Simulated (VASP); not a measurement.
# Si (Ibca) in VASP: a series of runs, part 2 of 2

VASP 6.6.1. Earlier steps stand in the parts before.

## Step 6: Single point, PBE (18.46 Å³/atom)

This run uses another cell than the first one, of 18.46 Å³/atom.

The input, INCAR:

```
SYSTEM = Si
PREC = Accurate
ENCUT = 520
EDIFF = 1E-6
ISMEAR = 0
SIGMA = 0.15
LREAL = .FALSE.
LASPH = .TRUE.
NELM = 80
ALGO = Normal
ISIF = 2
LWAVE = .FALSE.
LCHARG = .FALSE.
GGA = PE
NBANDS = 26
```

The input, KPOINTS:

```
Automatic mesh
0
G
  10 10 10
  0 0 0
```

The input, POSCAR:

```
Si
1.0
   -3.2852431652      3.2852431652      3.4199381349
    3.2852431652     -3.2852431652      3.4199381349
    3.2852431652      3.2852431652     -3.4199381349
Si
8
Direct
    0.2028545115      0.2028545115      0.2028545115
    0.5000000000      0.0000000000      0.2971454885
    0.2971454885      0.5000000000      0.0000000000
    0.0000000000      0.2971454885      0.5000000000
    0.7971454885      0.7971454885      0.7971454885
    0.5000000000      0.0000000000      0.7028545115
    0.7028545115      0.5000000000      0.0000000000
    0.0000000000      0.7028545115      0.5000000000
```

Potentials or basis: VASP PAW PBE potentials, release 64 (Si).

Run with:

```
$ cat potpaw_PBE.64/Si/POTCAR > POTCAR
$ mpirun -np 1 vasp_std > vasp.out
```

OUTCAR:

```text
SYSTEM = Si
   PREC = Accurate
   ENCUT = 520
   EDIFF = 1E-6
   ISMEAR = 0
   LREAL = .FALSE.
   LASPH = .TRUE.
   NELM = 80
   ISIF = 2
   GGA = PE

 ion  position               nearest neighbor table
   1  0.203  0.203  0.203-   5 2.34   2 2.36   4 2.40   3 2.43
   2  0.500  0.000  0.297-   6 2.34   1 2.36   3 2.40   4 2.43
   3  0.297  0.500  0.000-   7 2.34   4 2.36   2 2.40   1 2.43
   4  0.000  0.297  0.500-   8 2.34   3 2.36   1 2.40   2 2.43
   5  0.797  0.797  0.797-   1 2.34   6 2.36   8 2.40   7 2.43
   6  0.500  0.000  0.703-   2 2.34   5 2.36   7 2.40   8 2.43
   7  0.703  0.500  0.000-   3 2.34   8 2.36   6 2.40   5 2.43
[... 912 lines left out ...]
  Total        1.7873455      1.8726734     -3.7301665     -0.0000000      0.0000000      0.0000000
  in kB       19.3957160     20.3216679    -40.4786031     -0.0000000      0.0000000      0.0000000
  external PRESSURE =      -0.2537397 kB  Pullay stress =       0.0000000 kB

 VOLUME and BASIS-vectors are now :
 -----------------------------------------------------------------------------
  energy-cutoff  :      520.00
  volume of cell :      147.64
      direct lattice vectors                 reciprocal lattice vectors
    -3.285243165  3.285243165  3.419938135     0.000000000  0.152195736  0.146201475
     3.285243165 -3.285243165  3.419938135     0.152195736  0.000000000  0.146201475
     3.285243165  3.285243165 -3.419938135     0.152195736  0.152195736  0.000000000

 POSITION                                       TOTAL-FORCE (eV/Angst)
 -----------------------------------------------------------------------------------
      0.66643      0.66643      0.69375         0.080366     -0.175315      0.108973
     -0.66643      2.61882      0.69375        -0.080366      0.175315      0.108973
      0.66643     -0.66643      2.72619         0.080366      0.175315     -0.108973
      2.61882      0.66643     -0.69375        -0.080366     -0.175315     -0.108973
      2.61882      2.61882      2.72619        -0.080366      0.175315     -0.108973
      0.66643      3.95167     -0.69375         0.080366     -0.175315     -0.108973
     -0.66643      0.66643      4.11369        -0.080366     -0.175315      0.108973
      3.95167     -0.66643      0.69375         0.080366      0.175315      0.108973
 -----------------------------------------------------------------------------------
    total drift:                               -0.000000     -0.000000      0.000000

  FREE ENERGIE OF THE ION-ELECTRON SYSTEM (eV)
  ---------------------------------------------------
  free  energy   TOTEN  =       -42.0632772253 eV

  energy  without entropy=      -42.0544885601  energy(sigma->0) =      -42.05888289
```

OSZICAR:

```text
N       E                     dE             d eps       ncg     rms          rms(c)
DAV:   1     0.584717325459E+02    0.58472E+02   -0.12078E+04  8892   0.102E+03
DAV:   2    -0.378282293027E+02   -0.96300E+02   -0.88607E+02 10898   0.144E+02
DAV:   3    -0.426203536577E+02   -0.47921E+01   -0.46808E+01 11836   0.289E+01
DAV:   4    -0.426950441302E+02   -0.74690E-01   -0.74467E-01 11124   0.447E+00
DAV:   5    -0.426963634359E+02   -0.13193E-02   -0.13182E-02 11684   0.553E-01    0.928E+00
DAV:   6    -0.422099677661E+02    0.48640E+00   -0.34786E-01 11096   0.252E+00    0.551E+00
DAV:   7    -0.420678736691E+02    0.14209E+00   -0.48056E-01 11220   0.286E+00    0.686E-01
DAV:   8    -0.420634054507E+02    0.44682E-02   -0.79467E-02 10472   0.134E+00    0.380E-01
DAV:   9    -0.420637391172E+02   -0.33367E-03   -0.40835E-03 11030   0.353E-01    0.187E-01
DAV:  10    -0.420633119932E+02    0.42712E-03   -0.71729E-04 11040   0.139E-01    0.585E-02
DAV:  11    -0.420632809916E+02    0.31002E-04   -0.37772E-04 11022   0.807E-02    0.322E-02
DAV:  12    -0.420632790614E+02    0.19302E-05   -0.45019E-05 10582   0.318E-02    0.227E-02
DAV:  13    -0.420632774327E+02    0.16288E-05   -0.23981E-06  8902   0.718E-03    0.328E-03
DAV:  14    -0.420632772253E+02    0.20734E-06   -0.84261E-07  5642   0.425E-03
   1 F= -.42063277E+02 E0= -.42058883E+02  d E =-.878867E-02
```

stdout:

```text
POSCAR found type information on POSCAR Si
 POSCAR found :  1 types and       8 ions
 scaLAPACK will be used
 LDA part: xc-table for (Slater+PW92), standard interpolation
 POSCAR, INCAR and KPOINTS ok, starting setup
 FFT: planning ... GRIDC
 FFT: planning ... GRID_SOFT
 FFT: planning ... GRID
 WAVECAR not read
 entering main loop
```

Wall time 5.7 min (1 thread of Intel Xeon 6975P-C (Granite Rapids), shared host); peak memory 0.6 GiB.

What came out:

```yaml
Free_energy: -42.0633 eV
Pressure: 0.0 GPa
Largest_force: 0.222 eV/Å
Band_gap_on_the_k_mesh: zero (bands 16 and 17 overlap by 0.11 eV)
```

Forces on the atoms (eV/Å):
```
Si   0.080 -0.175  0.109
Si  -0.080  0.175  0.109
Si   0.080  0.175 -0.109
Si  -0.080 -0.175 -0.109
Si  -0.080  0.175 -0.109
Si   0.080 -0.175 -0.109
Si  -0.080 -0.175  0.109
Si   0.080  0.175  0.109
```

Caveat: the stress differs along the axes, from -4 to 2 GPa; semilocal functionals underestimate gaps, and a narrow one can read as zero.

## Step 7: Single point, PBE (18.46 Å³/atom)

This run uses another cell than the first one, of 18.46 Å³/atom.

The input, INCAR:

```
SYSTEM = Si
ALGO = Normal
EDIFF = 1E-7
ENCUT = 520
GGA = PE
ISIF = 2
ISMEAR = 0
LASPH = .True.
LCHARG = .True.
LELF = .True.
LREAL = .False.
LVHAR = .True.
LWAVE = .False.
NBANDS = 26
NELM = 60
PREC = Accurate
SIGMA = 0.15
```

The input, KPOINTS:

```
k-points
0
Gamma
  10 10 10
  0 0 0
```

POSCAR, as its differences from that of step 6:

```diff
@@ -2,5 +2,5 @@
 1.0
-   -3.2852431652      3.2852431652      3.4199381349
-    3.2852431652     -3.2852431652      3.4199381349
-    3.2852431652      3.2852431652     -3.4199381349
+   -3.1983235690      3.1983235690      3.6083486506
+    3.1983235690     -3.1983235690      3.6083486506
+    3.1983235690      3.1983235690     -3.6083486506
 Si
```

Potentials or basis: VASP PAW PBE potentials, release 64 (Si).

Run with:

```
$ cat potpaw_PBE.64/Si/POTCAR > POTCAR
$ mpirun -np 1 vasp_std > vasp.out
```

OUTCAR:

```text
SYSTEM = Si
   EDIFF = 1E-7
   ENCUT = 520
   GGA = PE
   ISIF = 2
   ISMEAR = 0
   LASPH = .True.
   LREAL = .False.
   NELM = 60
   PREC = Accurate

 ion  position               nearest neighbor table
   1  0.203  0.203  0.203-   2 2.30   5 2.35   4 2.40   3 2.51
   2  0.500  0.000  0.297-   1 2.30   6 2.35   3 2.40   4 2.51
   3  0.297  0.500  0.000-   4 2.30   7 2.35   2 2.40   1 2.51
   4  0.000  0.297  0.500-   3 2.30   8 2.35   1 2.40   2 2.51
   5  0.797  0.797  0.797-   6 2.30   1 2.35   8 2.40   7 2.51
   6  0.500  0.000  0.703-   5 2.30   2 2.35   7 2.40   8 2.51
   7  0.703  0.500  0.000-   8 2.30   3 2.35   6 2.40   5 2.51
[... 912 lines left out ...]
  Total        5.3264945      6.1876004    -10.3059074      0.0000000      0.0000000      0.0000000
  in kB       57.8014569     67.1459096   -111.8364923      0.0000000      0.0000000      0.0000000
  external PRESSURE =       4.3702914 kB  Pullay stress =       0.0000000 kB

 VOLUME and BASIS-vectors are now :
 -----------------------------------------------------------------------------
  energy-cutoff  :      520.00
  volume of cell :      147.64
      direct lattice vectors                 reciprocal lattice vectors
    -3.198323569  3.198323569  3.608348651     0.000000000  0.156331900  0.138567541
     3.198323569 -3.198323569  3.608348651     0.156331900  0.000000000  0.138567541
     3.198323569  3.198323569 -3.608348651     0.156331900  0.156331900  0.000000000

 POSITION                                       TOTAL-FORCE (eV/Angst)
 -----------------------------------------------------------------------------------
      0.64879      0.64879      0.73197         0.300255     -0.532015      0.284608
     -0.64879      2.54953      0.73197        -0.300255      0.532015      0.284608
      0.64879     -0.64879      2.87638         0.300255      0.532015     -0.284608
      2.54953      0.64879     -0.73197        -0.300255     -0.532015     -0.284608
      2.54953      2.54953      2.87638        -0.300255      0.532015     -0.284608
      0.64879      3.84712     -0.73197         0.300255     -0.532015     -0.284608
     -0.64879      0.64879      4.34032        -0.300255     -0.532015      0.284608
      3.84712     -0.64879      0.73197         0.300255      0.532015      0.284608
 -----------------------------------------------------------------------------------
    total drift:                               -0.000000     -0.000000     -0.000000

  FREE ENERGIE OF THE ION-ELECTRON SYSTEM (eV)
  ---------------------------------------------------
  free  energy   TOTEN  =       -41.4755231691 eV

  energy  without entropy=      -41.4595388761  energy(sigma->0) =      -41.46753102
```

OSZICAR:

```text
N       E                     dE             d eps       ncg     rms          rms(c)
DAV:   1     0.591351790276E+02    0.59135E+02   -0.12111E+04  8892   0.102E+03
DAV:   2    -0.373200057867E+02   -0.96455E+02   -0.88756E+02 10896   0.144E+02
DAV:   3    -0.420947087090E+02   -0.47747E+01   -0.46530E+01 11964   0.287E+01
DAV:   4    -0.421690847428E+02   -0.74376E-01   -0.74157E-01 10952   0.445E+00
DAV:   5    -0.421703854412E+02   -0.13007E-02   -0.12997E-02 11806   0.552E-01    0.929E+00
DAV:   6    -0.416255993799E+02    0.54479E+00   -0.43154E-01 10744   0.283E+00    0.548E+00
DAV:   7    -0.414800417071E+02    0.14556E+00   -0.54944E-01 11188   0.306E+00    0.790E-01
DAV:   8    -0.414757280926E+02    0.43136E-02   -0.97851E-02 10216   0.147E+00    0.420E-01
DAV:   9    -0.414759262266E+02   -0.19813E-03   -0.49390E-03 10726   0.388E-01    0.192E-01
DAV:  10    -0.414755296194E+02    0.39661E-03   -0.88115E-04 10930   0.154E-01    0.479E-02
DAV:  11    -0.414755342151E+02   -0.45957E-05   -0.37776E-04 11008   0.824E-02    0.307E-02
DAV:  12    -0.414755244127E+02    0.98024E-05   -0.60018E-05 10388   0.361E-02    0.233E-02
DAV:  13    -0.414755236309E+02    0.78185E-06   -0.38063E-06 11808   0.845E-03    0.552E-03
DAV:  14    -0.414755231907E+02    0.44020E-06   -0.10398E-06 10896   0.474E-03    0.362E-03
DAV:  15    -0.414755231691E+02    0.21521E-07   -0.41246E-07  9008   0.272E-03
   1 F= -.41475523E+02 E0= -.41467531E+02  d E =-.159843E-01
```

Wall time 8.1 min (1 thread of Intel Xeon 6975P-C (Granite Rapids), shared host); peak memory 0.6 GiB.

Results:

| Property | Result |
| --- | --- |
| Free energy | -41.4755 eV |
| Pressure | 0.4 GPa |
| Largest force | 0.674 eV/Å |
| Band gap on the k mesh | zero (bands 16 and 17 overlap by 0.47 eV) |

Forces in eV/Å, atoms in the order of the input:
```
Si   0.300 -0.532  0.285
Si  -0.300  0.532  0.285
Si   0.300  0.532 -0.285
Si  -0.300 -0.532 -0.285
Si  -0.300  0.532 -0.285
Si   0.300 -0.532 -0.285
Si  -0.300 -0.532  0.285
Si   0.300  0.532  0.285
```

Caveat: the stress differs along the axes, from -11 to 7 GPa; semilocal functionals underestimate gaps, and a narrow one can read as zero.

## Step 8: Summary

| cell | gap on the mesh (eV) | pressure (GPa) | largest force (eV/Å) |
| --- | --- | --- | --- |
| a = 5.617 Å, angles 111.7, 111.7, 105.1°, 8 atoms | none | 9.6 | 0.80 |
| a = 5.617 Å, angles 107.4, 107.4, 113.7°, 8 atoms | none | 9.6 | 0.83 |
| a = 5.785 Å, angles 106.4, 106.4, 115.8°, 8 atoms | none | 0.3 | 0.74 |
| a = 5.769 Å, angles 108.4, 108.4, 111.6°, 8 atoms | none | 0.0 | 0.23 |
| a = 5.769 Å, angles 110.6, 110.6, 107.3°, 8 atoms | none | 0.0 | 0.22 |
| a = 5.786 Å, angles 112.9, 112.9, 102.8°, 8 atoms | none | 0.4 | 0.67 |

Alike in all rows: task single point; level PBE; potentials or basis VASP PAW PBE potentials, release 64 (Si); no spin polarisation; k mesh 10 × 10 × 10; cutoff (eV) 520; smearing gaussian 0.15 eV.

Caveats: semilocal functionals underestimate gaps, and a narrow one can read as zero; the stress differs along the axes, from 0 to 14 GPa (at least some runs); the stress differs along the axes, from 5 to 18 GPa (at least some runs); the stress differs along the axes, from -5 to 10 GPa (at least some runs); the stress differs along the axes, from -2 to 4 GPa (at least some runs); the stress differs along the axes, from -4 to 2 GPa (at least some runs); the stress differs along the axes, from -11 to 7 GPa (at least some runs).

Total energies depend on the potentials used, so only differences within one code and one set of settings carry meaning.
